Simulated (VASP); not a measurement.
# Ge in VASP: further runs

Ge is run at these levels: LDA; tasks: single point.

Everything below comes from runs of VASP 6.6.1. Logs are shortened: lines on timing, memory, paths and dates and some standing lists are left out, and cuts for length are marked.

## 1. The cell of the first run

It takes space group I4_1/amd (No. 141, tetragonal). Conventional cell: a = 5.149 Å, b = 5.149 Å, c = 2.795 Å, α = 90.00°, β = 90.00°, γ = 90.00°. Ge (site symmetry -4m2) has 10 Ge at 2.67 to 3.32 Å within 3.5 Å.

## 2. Single point, LDA

Contents of INCAR:

```
SYSTEM = Ge
ALGO     = Normal         ! electronic algorithm
EDIFF    = 1E-7           ! SCF threshold, eV
ENCUT    = 520            ! plane-wave cutoff, eV
ISIF     = 2              ! what is computed and relaxed
ISMEAR   = 0              ! smearing method
LASPH    = .TRUE.         ! aspherical terms in the spheres
LCHARG   = .FALSE.        ! write CHGCAR
LREAL    = .FALSE.        ! projectors in reciprocal space
LWAVE    = .FALSE.        ! write WAVECAR
NBANDS   = 21             ! bands
NELM     = 80             ! most SCF steps
PREC     = Accurate       ! precision mode
SIGMA    = 0.05           ! smearing width, eV
```

Contents of KPOINTS:

```
k-points
0
G
  11 11 11
  0 0 0
```

Contents of POSCAR:

```
Ge
1.0
    3.8998406000      0.0000000000      0.0000000000
   -2.8983832107      2.6092396343      0.0000000000
   -0.5007286950     -1.3046198180      3.6408782745
Ge
2
Direct
    0.5000000000      0.5000000000      0.0000000000
    0.2500000000      0.7500000000      0.5000000000
```

Potentials or basis: VASP PAW LDA potentials, release 64 (Ge_d).

Launch:

```bash
$ cat potpaw_LDA.64/Ge_d/POTCAR > POTCAR
$ mpirun -np 1 vasp_std > vasp.out
```

OUTCAR:

```text
SYSTEM = Ge
   EDIFF = 1E-7
   ENCUT = 520
   ISIF = 2
   ISMEAR = 0
   LASPH = .TRUE.
   LREAL = .FALSE.
   NELM = 80
   PREC = Accurate

 ion  position               nearest neighbor table
   1  0.500  0.500  0.000-   2 2.67   2 2.67   2 2.67   2 2.67
   2  0.250  0.750  0.500-   1 2.67   1 2.67   1 2.67   1 2.67

  LATTYP: Found a body centered tetragonal cell.
 ALAT       =     5.1489794350
 C/A-ratio  =     0.5427920853

  Lattice vectors:

 A1 = (   3.8998406000,   0.0000000000,   0.0000000000)
 A2 = (  -2.8983832107,   2.6092396343,   0.0000000000)
 A3 = (  -0.5007286950,  -1.3046198180,   3.6408782745)

Analysis of symmetry for initial positions (statically):
=====================================================================
 Subroutine PRICEL returns:
 Original cell was already a primitive cell.

 Routine SETGRP: Setting up the symmetry group for a
 body centered tetragonal supercell.

 Subroutine GETGRP returns: Found 16 space group operations
 (whereof  8 operations were pure point group operations)
 out of a pool of 16 trial point group operations.

The static configuration has the point symmetry D_2d.
 The point group associated with its full space group is D_4h.

Analysis of symmetry for dynamics (positions and initial velocities):
=====================================================================
 Subroutine PRICEL returns:
 Original cell was already a primitive cell.

 Routine SETGRP: Setting up the symmetry group for a
 body centered tetragonal supercell.

 Subroutine GETGRP returns: Found 16 space group operations
 (whereof  8 operations were pure point group operations)
 out of a pool of 16 trial point group operations.

The dynamic configuration has the point symmetry D_2d.
 The point group associated with its full space group is D_4h.

 Subroutine INISYM returns: Found 16 space group operations
 (whereof  8 operations are pure point group operations),
 and found     1 'primitive' translations

----------------------------------------------------------------------------------------

                                     Primitive cell

  volume of cell :      37.0482

  direct lattice vectors                    reciprocal lattice vectors
     3.899840600  0.000000000  0.000000000     0.256420737  0.284836068  0.137329502
    -2.898383211  2.609239634  0.000000000     0.000000000  0.383253415  0.137329502
    -0.500728695 -1.304619818  3.640878274     0.000000000  0.000000000  0.274659004

  length of vectors
     3.899840600  3.899840600  3.899840600     0.407114937  0.407114937  0.274659004

  position of ions in fractional coordinates (direct lattice)
     0.500000000  0.500000000  0.000000000
     0.250000000  0.750000000  0.500000000

  ion indices of the primitive-cell ions
   primitive index   ion index
                 1           1
                 2           2

----------------------------------------------------------------------------------------

 KPOINTS: k-points

Automatic generation of k-mesh.
 Grid dimensions read from file:
 generate k-points for:   11   11   11

 Generating k-lattice:

  Cartesian coordinates                     Fractional coordinates (reciprocal lattice)
     0.023310976  0.025894188  0.012484500     0.090909091  0.000000000  0.000000000
     0.000000000  0.034841220  0.012484500     0.000000000  0.090909091  0.000000000
     0.000000000  0.000000000  0.024969000     0.000000000  0.000000000  0.090909091

  Length of vectors
     0.037010449  0.037010449  0.024969000

  Shift w.r.t. Gamma in fractional coordinates (k-lattice)
     0.000000000  0.000000000  0.000000000

 Subroutine IBZKPT returns following result:
 ===========================================

 Found    126 irreducible k-points:

 Following reciprocal coordinates:
            Coordinates               Weight
  0.000000  0.000000  0.000000      1.000000
  0.090909 -0.000000 -0.000000      8.000000
  0.181818 -0.000000 -0.000000      8.000000
  0.272727  0.000000 -0.000000      8.000000
  0.363636 -0.000000 -0.000000      8.000000
  0.454545 -0.000000 -0.000000      8.000000
[... 16 lines left out ...]
 -0.272727  0.181818  0.000000     16.000000
 -0.181818  0.181818  0.000000      4.000000
 [... further k-points ...]
   k-points           NKPTS =    126   k-points in BZ     NKDIM =    126   number of bands    NBANDS=     21
   number of dos      NEDOS =    301   number of ions     NIONS =      2
   total plane-waves  NPLWV =  27000
   dimension x,y,z NGX =    30 NGY =   30 NGZ =   30
   dimension x,y,z NGXF=    60 NGYF=   60 NGZF=   60
   ions per type =               2
   NGX,Y,Z   is equivalent  to a cutoff of  12.79, 12.79, 12.79 a.u.
   NGXF,Y,Z  is equivalent  to a cutoff of  25.58, 25.58, 25.58 a.u.
 SYSTEM =  Ge
   PREC   = accura    normal or accurate (medium, high low for compatibility)
   ISTART =      0    job   : 0-new  1-cont  2-samecut
   ICHARG =      2    charge: 1-file 2-atom 10-const
   ISPIN  =      1    spin polarized calculation?
   LNONCOLLINEAR =      F non collinear calculations
   LSORBIT =      F    spin-orbit coupling
   LASPH  =      T    aspherical Exc in radial PAW
   ENCUT  =  520.0 eV  38.22 Ry    6.18 a.u.   7.25  7.25  7.25*2*pi/ulx,y,z
   NELM   =     80;   NELMIN=  2; NELMDL= -5     # of ELM steps
   EDIFF  = 0.1E-06   stopping-criterion for ELM
   LREAL  =      F    real-space projection
   EDIFFG = 0.1E-05   stopping-criterion for IOM
   NSW    =      0    number of steps for IOM
   IBRION =     -1    ionic relax: 0-MD 1-quasi-New 2-CG
   NFREE  =      0    steps in history (QN), initial steepest desc. (CG)
   ISIF   =      2    stress and relaxation
   ISYM   =      2    0-nonsym 1-usesym 2-fastsym
   POTIM  = 0.5000    time-step for ionic-motion
   TEBEG  =    0.0;   TEEND  =   0.0 temperature during run
   PSTRESS=    0.0 pullay stress
   NELECT =      28.0000    total number of electrons
   NUPDOWN=      -1.0000    fix difference up-down
   EMIN   =  10.00;   EMAX   =-10.00  energy-range for DOS
   EFERMI =   0.00;   METHOD = LEGACY
   ISMEAR =     0;   SIGMA  =   0.05  broadening in eV -4-tet -1-fermi 0-gaus
   EFERMI_NEDOS =   21; number of points for ismear=-14 and -15
   IALGO  =     38    algorithm
   IMIX   =      4    mixing-type and parameters
     AMIX     =   0.40;   BMIX     =  1.00
     AMIX_MAG =   1.60;   BMIX_MAG =  1.00
  volume/ion in A,a.u.               =      18.52       125.01
  Fermi-wavevector in a.u.,A,eV,Ry     =   1.491209  2.817976 30.255333  2.223704
  Thomas-Fermi vector in A             =   2.603893
   LORBIT       =      0    0 simple, 1 ext, 2 COOP (PROOUT), +10 PAW based schemes
   GGA     = CA    functional components
   LHFCALC =     F    Hartree Fock is set to
   AEXX    =    0.0000 exact exchange contribution
   IVDW    =     0    specifies the selected vdW correction
   LEPSILON=     F    determine dielectric tensor
   LRPA    =     F    only Hartree local field effects (RPA)
 non-spin polarized calculation
 Gauss-broadening in eV      SIGMA  =   0.05
  energy-cutoff  :      520.00
  volume of cell :       37.05
 maximum number of plane-waves:      1029
 NGX is ok and might be reduce to    30

 number of electron      28.0000028 magnetization

 Free energy of the ion-electron system (eV)
  ---------------------------------------------------
  ext. energy  EPLUGINS =         0.00000000
  ---------------------------------------------------
  free energy    TOTEN  =       -10.02071877 eV

  energy without entropy =      -10.01887136  energy(sigma->0) =      -10.01979507

 E-fermi :   6.5419     XC(G=0): -11.6054

 val. band max:        6.5378480981   @ k =  -0.4545   0.0909   0.0000
 cond. band min:       6.5551594415   @ k =  -0.2727   0.1818   0.0000
 fundamental gap:      0.0173113434
 Fermi energy:         6.5419456086

 k-point     1 :       0.0000    0.0000    0.0000
  band No.  band energies     occupation
      1     -18.3105      2.00000
      2     -18.2655      2.00000
      3     -18.2342      2.00000
      4     -18.2331      2.00000
      5     -18.1275      2.00000
      6     -18.1275      2.00000
[... 13 lines left out ...]
     20      18.1475      0.00000
     21      19.1345      0.00000

 k-point     2 :       0.0909   -0.0000   -0.0000
  band No.  band energies     occupation
      1     -18.3072      2.00000
      2     -18.2545      2.00000
      3     -18.2299      2.00000
      4     -18.2198      2.00000
      5     -18.1361      2.00000
      6     -18.1347      2.00000
[... 13 lines left out ...]
     20      18.0595      0.00000
     21      18.7069      0.00000

 k-point     3 :       0.1818   -0.0000   -0.0000
  band No.  band energies     occupation
      1     -18.2974      2.00000
      2     -18.2274      2.00000
      3     -18.2187      2.00000
      4     -18.1911      2.00000
      5     -18.1534      2.00000
      6     -18.1402      2.00000
[... 13 lines left out ...]
     20      16.4409      0.00000
     21      17.2549      0.00000

 k-point     4 :       0.2727    0.0000   -0.0000
  band No.  band energies     occupation
      1     -18.2842      2.00000
      2     -18.2059      2.00000
      3     -18.2041      2.00000
      4     -18.1814      2.00000
      5     -18.1705      2.00000
      6     -18.1410      2.00000
[... 13 lines left out ...]
     20      15.1682      0.00000
     21      17.4605      0.00000

 k-point     5 :       0.3636   -0.0000   -0.0000
  band No.  band energies     occupation
      1     -18.2729      2.00000
      2     -18.2065      2.00000
      3     -18.2015      2.00000
      4     -18.1924      2.00000
      5     -18.1708      2.00000
      6     -18.1528      2.00000
[... 13 lines left out ...]
     20      15.4526      0.00000
     21      18.4925      0.00000

 k-point     6 :       0.4545   -0.0000   -0.0000
  band No.  band energies     occupation
      1     -18.2653      2.00000
      2     -18.2190      2.00000
      3     -18.2140      2.00000
      4     -18.1874      2.00000
      5     -18.1617      2.00000
      6     -18.1601      2.00000
[... 13 lines left out ...]
     20      18.0060      0.00000
     21      18.7512      0.00000

 k-point     7 :       0.0909    0.0909   -0.0000
  band No.  band energies     occupation
      1     -18.3011      2.00000
      2     -18.2258      2.00000
      3     -18.2219      2.00000
      4     -18.1859      2.00000
      5     -18.1521      2.00000
      6     -18.1485      2.00000
[... 13 lines left out ...]
     20      16.4138      0.00000
     21      16.8321      0.00000
[... 291 lines left out ...]
      1     -18.2603      2.00000
      2     -18.2204      2.00000
      3     -18.2080      2.00000
      4     -18.1760      2.00000
      5     -18.1675      2.00000
      6     -18.1429      2.00000
[... 13 lines left out ...]
     20      17.0952      0.00000
     21      18.1674      0.00000

 k-point    21 :      -0.4545    0.1818    0.0000
  band No.  band energies     occupation
      1     -18.2613      2.00000
      2     -18.2142      2.00000
      3     -18.2086      2.00000
      4     -18.1828      2.00000
      5     -18.1634      2.00000
      6     -18.1439      2.00000
[... 13 lines left out ...]
     20      17.0638      0.00000
     21      17.6340      0.00000

 k-point    22 :      -0.3636    0.1818    0.0000
  band No.  band energies     occupation
      1     -18.2708      2.00000
      2     -18.2344      2.00000
      3     -18.2151      2.00000
      4     -18.1933      2.00000
      5     -18.1569      2.00000
      6     -18.1352      2.00000
[... 13 lines left out ...]
     20      17.3057      0.00000
     21      18.4551      0.00000

 k-point    23 :      -0.2727    0.1818    0.0000
  band No.  band energies     occupation
      1     -18.2830      2.00000
      2     -18.2587      2.00000
      3     -18.2348      2.00000
      4     -18.2080      2.00000
      5     -18.1438      2.00000
      6     -18.1232      2.00000
[... 13 lines left out ...]
     20      18.9584      0.00000
     21      19.5495      0.00000

 k-point    24 :      -0.1818    0.1818    0.0000
  band No.  band energies     occupation
      1     -18.2931      2.00000
      2     -18.2683      2.00000
      3     -18.2425      2.00000
      4     -18.2187      2.00000
      5     -18.1357      2.00000
      6     -18.1196      2.00000
[... 13 lines left out ...]
     20      18.8038      0.00000
     21      19.1980      0.00000

 [... further k-points ...]

------------------------ aborting loop because EDIFF is reached ----------------------------------------

  FORCE on cell =-STRESS in cart. coord.  units (eV):
  Direction    XX          YY          ZZ          XY          YZ          ZX
  --------------------------------------------------------------------------------------
  -------------------------------------------------------------------------------------
  Total       -0.5559581     -0.5647865     -0.5544329     -0.0039738      0.0000000      0.0000000
  in kB      -24.0428349    -24.4246246    -23.9768764     -0.1718511      0.0000000      0.0000000
  external PRESSURE =     -24.1481120 kB  Pullay stress =       0.0000000 kB

 VOLUME and BASIS-vectors are now :
 -----------------------------------------------------------------------------
  energy-cutoff  :      520.00
  volume of cell :       37.05
      direct lattice vectors                 reciprocal lattice vectors
     3.899840600  0.000000000  0.000000000     0.256420737  0.284836068  0.137329502
    -2.898383211  2.609239634  0.000000000     0.000000000  0.383253415  0.137329502
    -0.500728695 -1.304619818  3.640878274     0.000000000  0.000000000  0.274659004

 POSITION                                       TOTAL-FORCE (eV/Angst)
 -----------------------------------------------------------------------------------
      0.50073      1.30462      0.00000        -0.000000      0.000000      0.000000
     -1.44919      1.30462      1.82044         0.000000     -0.000000     -0.000000
 -----------------------------------------------------------------------------------
    total drift:                               -0.000000      0.000000     -0.000000

  FREE ENERGIE OF THE ION-ELECTRON SYSTEM (eV)
  ---------------------------------------------------
  free  energy   TOTEN  =       -10.0207187675 eV

  energy  without entropy=      -10.0188713638  energy(sigma->0) =      -10.01979507
```

It took 36 s on 1 thread of Intel Xeon 6975P-C (Granite Rapids), shared host; peak memory 0.2 GiB.

Results:

* Free energy: -10.0207 eV
* Pressure: -2.4 GPa
* Band gap on the k mesh: zero (bands 14 and 15 overlap by 4.64 eV)

## 3. Single point, LDA, non-collinear spin, zero start, spin-orbit coupling (atoms moved at random)

Contents of INCAR:

```
PREC = Accurate ; ENCUT = 520
EDIFF = 1E-6 ; ISMEAR = -1
SIGMA = 0.02 ; LREAL = False
LASPH = True ; NELM = 150
ALGO = Normal ; ISIF = 2
LWAVE = False ; LCHARG = False
LNONCOLLINEAR = True ; MAGMOM = 0 0 0 0 0 0
LORBIT = 11 ; LSORBIT = True
GGA_COMPAT = False ; LORBMOM = True
NBANDS = 40 ; KPAR = 4
```

Contents of KPOINTS:

```
regular mesh
0
Gamma
  8 8 8
```

Contents of POSCAR:

```
Ge
1.0
   -2.5744897190      2.5744897190      1.3974126432
    2.5744897190     -2.5744897190      1.3974126432
    2.5744897190      2.5744897190     -1.3974126432
Ge
2
Direct
    0.5003809385      0.5027748222      0.0026585263
    0.2486510615      0.7504991778      0.5027404737
```

Potentials or basis: VASP PAW LDA potentials, release 64 (Ge_d).

Launch:

```bash
$ cat potpaw_LDA.64/Ge_d/POTCAR > POTCAR
$ mpirun -np 4 vasp_ncl > vasp.out
```

OUTCAR:

```text
PREC = Accurate
   ENCUT = 520
   EDIFF = 1E-6
   ISMEAR = -1
   LREAL = False
   LASPH = True
   NELM = 150
   ISIF = 2
   LNONCOLLINEAR = True
   LORBIT = 11
   LSORBIT = True

 ion  position               nearest neighbor table
   1  0.500  0.503  0.003-   2 2.66   2 2.67   2 2.67   2 2.67
   2  0.249  0.750  0.503-   1 2.66   1 2.67   1 2.67   1 2.67

  LATTYP: Found a body centered tetragonal cell.
 ALAT       =     5.1489794380
 C/A-ratio  =     0.5427920853

  Lattice vectors:

 A1 = (  -2.5744897190,   2.5744897190,   1.3974126432)
[... 1326 lines left out ...]
    -0.0001914    -0.0001903    -0.0005660     0.0000000    -0.0001879
    -0.0007509    -0.0001879     0.0000000    -0.0001879     0.0000000
 l=   3
     0.0000000     0.0000000     0.0000000     0.0000000     0.0000000     0.0000000     0.0000000
     0.0000000     0.0000000     0.0000000     0.0000000     0.0000000     0.0000000     0.0000000
     0.0000000     0.0000000     0.0000000     0.0000000     0.0000000     0.0000000     0.0000000
     0.0000000     0.0000000     0.0000000     0.0000000     0.0000000     0.0000000     0.0000000
     0.0000000     0.0000000     0.0000000     0.0000000     0.0000000     0.0000000     0.0000000
     0.0000000     0.0000000     0.0000000     0.0000000     0.0000000     0.0000000     0.0000000
     0.0000000     0.0000000     0.0000000     0.0000000     0.0000000     0.0000000     0.0000000

 total charge

# of ion       s       p       d       tot
------------------------------------------
    1        1.218   1.043  10.027  12.288
    2        1.218   1.043  10.027  12.288
--------------------------------------------------
tot          2.437   2.086  20.053  24.576

 magnetization (x)

# of ion       s       p       d       tot
------------------------------------------
    1       -0.000  -0.000  -0.000  -0.000
    2       -0.000  -0.000  -0.000  -0.000
--------------------------------------------------
tot         -0.000  -0.000  -0.000  -0.000

 magnetization (y)

# of ion       s       p       d       tot
------------------------------------------
    1       -0.000   0.000  -0.000  -0.000
    2       -0.000   0.000  -0.000  -0.000
--------------------------------------------------
tot         -0.000   0.000  -0.000  -0.000

 magnetization (z)

# of ion       s       p       d       tot
------------------------------------------
    1       -0.000  -0.000  -0.000  -0.000
    2       -0.000  -0.000  -0.000  -0.000
--------------------------------------------------
tot         -0.000  -0.000  -0.000  -0.000
```

stdout:

```text
POSCAR found type information on POSCAR Ge
 POSCAR found :  1 types and       2 ions
 scaLAPACK will be used
 LDA part: xc-table for (Slater(with rela. corr.)+CA(PZ))
 , standard interpolation
 POSCAR, INCAR and KPOINTS ok, starting setup
 FFT: planning ... GRIDC
 FFT: planning ... GRID_SOFT
 FFT: planning ... GRID
 WAVECAR not read
 entering main loop
```

Wall time 4 min (4 MPI ranks of Intel Xeon Platinum 8488C (Sapphire Rapids), shared host); peak memory 0.59 GiB.

What came out:

```yaml
Free_energy: -10.0182 eV
Pressure: -2.6 GPa
Largest_force: 0.009 eV/Å
Net_moment: 0.00 μB per cell
Valence_electrons_inside_the_program's_atomic_spheres: Ge 12.29
```

Forces in eV/Å, atoms in the order of the input:
```
Ge  -0.005  0.006 -0.004
Ge   0.005 -0.006  0.004
```

Moments on the atoms (μB; x, y, z):
```
Ge  0.00 0.00 0.00
Ge  0.00 0.00 0.00
```

Caveat: the cell differs from its parent crystal (atoms moved at random).
